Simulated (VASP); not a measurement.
# Lu (Pm-3m) in VASP: notebook

Lu is run at these levels: PBE; tasks: relaxation of cell and atoms, single point.

Program: VASP 6.6.1. These are calculated values, not measurements. Logs are shortened: lines on timing, memory, paths and dates and some standing lists are left out, and cuts for length are marked.

### Step 1. The cell of the first run

The structure is cubic, space group Pm-3m (No. 221). Conventional cell: a = 3.220 Å, b = 3.220 Å, c = 3.220 Å, α = 90.00°, β = 90.00°, γ = 90.00°. Within 4.2 Å of Lu (site symmetry m-3m) lie 6 Lu at 3.22 Å.

This isn't the form of Lu at room conditions, which is hcp.

### Step 2. Relaxation of cell and atoms, PBE

INCAR reads:

```
PREC = Accurate
ENCUT = 600
EDIFF = 1E-7
ISMEAR = -1
SIGMA = 0.03
LREAL = F
LASPH = T
NELM = 80
ALGO = Normal
ISIF = 3
LWAVE = F
LCHARG = F
GGA = PE
IBRION = 2
NSW = 100
EDIFFG = -0.005
```

KPOINTS reads:

```
Automatic mesh
0
Gamma
  13 13 13
```

POSCAR reads:

```
Lu
1.0
    3.2195088072      0.0000000000      0.0000000000
    0.0000000000      3.2195088072      0.0000000000
    0.0000000000      0.0000000000      3.2195088072
Lu
1
Direct
    0.0000000000      0.0000000000      0.0000000000
```

Potentials or basis: VASP PAW PBE potentials, release 64 (Lu).

On the command line:

```bash
$ cat potpaw_PBE.64/Lu/POTCAR > POTCAR
$ mpirun -np 1 vasp_std > vasp.out
```

OUTCAR:

```text
PREC = Accurate
   ENCUT = 600
   EDIFF = 1E-7
   ISMEAR = -1
   LREAL = F
   LASPH = T
   NELM = 80
   ISIF = 3
   GGA = PE
   IBRION = 2
   NSW = 100
   EDIFFG = -0.005

 ion  position               nearest neighbor table
   1  0.000  0.000  0.000-

  LATTYP: Found a simple cubic cell.
 ALAT       =     3.2195088072

  Lattice vectors:

 A1 = (   3.2195088072,   0.0000000000,   0.0000000000)
 A2 = (   0.0000000000,   3.2195088072,   0.0000000000)
 A3 = (   0.0000000000,   0.0000000000,   3.2195088072)

Analysis of symmetry for initial positions (statically):
=====================================================================
 Subroutine PRICEL returns:
 Original cell was already a primitive cell.

 Routine SETGRP: Setting up the symmetry group for a
 simple cubic supercell.

 Subroutine GETGRP returns: Found 48 space group operations
 (whereof 48 operations were pure point group operations)
 out of a pool of 48 trial point group operations.

The static configuration has the point symmetry O_h .

Analysis of symmetry for dynamics (positions and initial velocities):
=====================================================================
 Subroutine PRICEL returns:
 Original cell was already a primitive cell.

 Routine SETGRP: Setting up the symmetry group for a
 simple cubic supercell.

 Subroutine GETGRP returns: Found 48 space group operations
 (whereof 48 operations were pure point group operations)
 out of a pool of 48 trial point group operations.

The dynamic configuration has the point symmetry O_h .

 Subroutine INISYM returns: Found 48 space group operations
 (whereof 48 operations are pure point group operations),
 and found     1 'primitive' translations

----------------------------------------------------------------------------------------

                                     Primitive cell

  volume of cell :      33.3710

  direct lattice vectors                    reciprocal lattice vectors
     3.219508807  0.000000000  0.000000000     0.310606387  0.000000000  0.000000000
[... 604 lines left out ...]
  --------------------------------------------------------------------------------------
  -------------------------------------------------------------------------------------
  Total       -0.0613746     -0.0613746     -0.0613746     -0.0000000     -0.0000000     -0.0000000
  in kB       -2.9466611     -2.9466611     -2.9466611     -0.0000000     -0.0000000     -0.0000000
  external PRESSURE =      -2.9466611 kB  Pullay stress =       0.0000000 kB

 VOLUME and BASIS-vectors are now :
 -----------------------------------------------------------------------------
  energy-cutoff  :      600.00
  volume of cell :       33.37
      direct lattice vectors                 reciprocal lattice vectors
     3.219508807  0.000000000  0.000000000     0.310606387  0.000000000  0.000000000
     0.000000000  3.219508807  0.000000000     0.000000000  0.310606387  0.000000000
     0.000000000  0.000000000  3.219508807     0.000000000  0.000000000  0.310606387

 POSITION                                       TOTAL-FORCE (eV/Angst)
 -----------------------------------------------------------------------------------
      0.00000      0.00000      0.00000         0.000000      0.000000      0.000000
 -----------------------------------------------------------------------------------
    total drift:                               -0.000000     -0.000000     -0.000000

  FREE ENERGIE OF THE ION-ELECTRON SYSTEM (eV)
  ---------------------------------------------------
  free  energy   TOTEN  =        -3.6681733347 eV

  energy  without entropy=       -3.6614541927  energy(sigma->0) =       -3.66481376

--------------------------------------- Ionic step        2  -------------------------------------------

 number of electron      25.0000008 magnetization

 Free energy of the ion-electron system (eV)
  ---------------------------------------------------
  ext. energy  EPLUGINS =         0.00000000
  ---------------------------------------------------
  free energy    TOTEN  =        -3.66855254 eV

  energy without entropy =       -3.66189035  energy(sigma->0) =       -3.66522145

 E-fermi :   1.7132     XC(G=0): -10.0256

 val. band max:        1.7042129243   @ k =   0.1538   0.0769   0.0000
 cond. band min:       1.7186743152   @ k =   0.3846   0.0000   0.0000
 fundamental gap:      0.0144613909
 Fermi energy:         1.7132308747

 k-point     1 :       0.0000    0.0000    0.0000
  band No.  band energies     occupation
      1     -55.0304      2.00000
      2     -25.4424      2.00000
      3     -25.4424      2.00000
      4     -25.4424      2.00000
      5      -3.9203      2.00000
      6      -3.7399      2.00000
[... 435 lines left out ...]
      5      -3.7776      2.00000
      6      -3.7644      2.00000
[... 8 lines left out ...]
     15       4.4249      0.00000
     16       5.5322      0.00000

 [... further k-points ...]

------------------------ aborting loop because EDIFF is reached ----------------------------------------

  FORCE on cell =-STRESS in cart. coord.  units (eV):
  Direction    XX          YY          ZZ          XY          YZ          ZX
  --------------------------------------------------------------------------------------
  -------------------------------------------------------------------------------------
  Total        0.0014645      0.0014645      0.0014645     -0.0000000     -0.0000000      0.0000000
  in kB        0.0709405      0.0709405      0.0709405     -0.0000000     -0.0000000      0.0000000
  external PRESSURE =       0.0709405 kB  Pullay stress =       0.0000000 kB

 VOLUME and BASIS-vectors are now :
 -----------------------------------------------------------------------------
  energy-cutoff  :      600.00
  volume of cell :       33.08
      direct lattice vectors                 reciprocal lattice vectors
     3.209976253 -0.000000000 -0.000000000     0.311528784  0.000000000  0.000000000
    -0.000000000  3.209976253  0.000000000     0.000000000  0.311528784  0.000000000
    -0.000000000 -0.000000000  3.209976253     0.000000000 -0.000000000  0.311528784

 POSITION                                       TOTAL-FORCE (eV/Angst)
 -----------------------------------------------------------------------------------
      0.00000      0.00000      0.00000         0.000000      0.000000      0.000000
 -----------------------------------------------------------------------------------
    total drift:                               -0.000000     -0.000000     -0.000000

  FREE ENERGIE OF THE ION-ELECTRON SYSTEM (eV)
  ---------------------------------------------------
  free  energy   TOTEN  =        -3.6685525402 eV

  energy  without entropy=       -3.6618903523  energy(sigma->0) =       -3.66522145

 reached required accuracy - stopping structural energy minimisation
```

Run time: 1.8 min. Hardware: 1 thread of Intel Xeon 8481C, shared host; peak memory 0.21 GiB.

What came out:

```
Free energy                           : -3.6686 eV
Relaxed volume                        : 33.08 Å³/atom
Relaxed cell                          : a = 3.210 Å, b = 3.210 Å, c = 3.210 Å, α = 90.00°, β = 90.00°, γ = 90.00°
Space group after relaxing (to 0.1 Å) : Pm-3m (No. 221)
Energy gained by relaxing             : 0.4 meV/atom
Ionic steps                           : 2
Pressure after relaxing               : 0.0 GPa
Band gap on the k mesh                : zero (an odd number of electrons rules out a gap without spin polarisation)
```

The path:
```csv
step,energy change (eV),largest force (eV/Å),pressure (GPa),volume (Å³)
1,0.0000,0.0000,-0.29,33.37
2,-0.0004,0.0000,0.01,33.08
```

Final structure:
```xyz
1
Lattice="3.2100 0.0000 0.0000 0.0000 3.2100 0.0000 0.0000 0.0000 3.2100" Properties=species:S:1:pos:R:3 pbc="T T T"
Lu    0.0000    0.0000    0.0000
```

Levels at points of the mesh, in eV from the Fermi level:
```
           k point  band 8  band 9  band 10  band 11  band 12  band 13  band 14  band 15  band 16
(0.00, 0.00, 0.00)   -5.45   -5.43    -5.43    -5.43    -5.40    -0.39    -0.39     5.96     5.96
```

Caveat: spin-orbit coupling is left out, which moves the levels of the heavy elements.

### Step 3. Single point, PBE (31.87 Å³/atom)

This run uses another cell than the first one, of 31.87 Å³/atom.

INCAR reads:

```
SYSTEM = Lu
PREC = Accurate
ENCUT = 520
EDIFF = 1E-6
ISMEAR = -1
SIGMA = 0.03
LREAL = .FALSE.
LASPH = .TRUE.
NELM = 60
ALGO = Normal
ISIF = 2
LWAVE = .FALSE.
LCHARG = .FALSE.
GGA = PE
NBANDS = 18
```

KPOINTS reads:

```
regular mesh
0
G
  13 13 13
  0 0 0
```

POSCAR reads:

```
Lu
1.0
    3.1704773682      0.0000000000      0.0000000000
    0.0000000000      3.1704773682      0.0000000000
    0.0000000000      0.0000000000      3.1704773682
Lu
1
Direct
    0.0000000000      0.0000000000      0.0000000000
```

Potentials or basis: VASP PAW PBE potentials, release 64 (Lu).

On the command line:

```bash
$ cat potpaw_PBE.64/Lu/POTCAR > POTCAR
$ mpirun -np 1 vasp_std > vasp.out
```

It took 31 s on 1 thread of Intel Xeon 8481C, shared host; peak memory 0.17 GiB.

Results (log left out):

```yaml
Free_energy: -3.6644 eV
Pressure: 1.1 GPa
Band_gap_on_the_k_mesh: zero (an odd number of electrons rules out a gap without spin polarisation)
```

Levels at points of the mesh, in eV from the Fermi level:
| k point | band 8 | band 9 | band 10 | band 11 | band 12 | band 13 | band 14 | band 15 | band 16 | band 17 |
| --- | --- | --- | --- | --- | --- | --- | --- | --- | --- | --- |
| (0.00, 0.00, 0.00) | -5.39 | -5.36 | -5.36 | -5.36 | -5.33 | -0.44 | -0.44 | 6.18 | 6.18 | 6.18 |

Caveat: spin-orbit coupling is left out, which moves the levels of the heavy elements.

The gap in the log of VASP goes by the Fermi energy; the results here count the filled bands.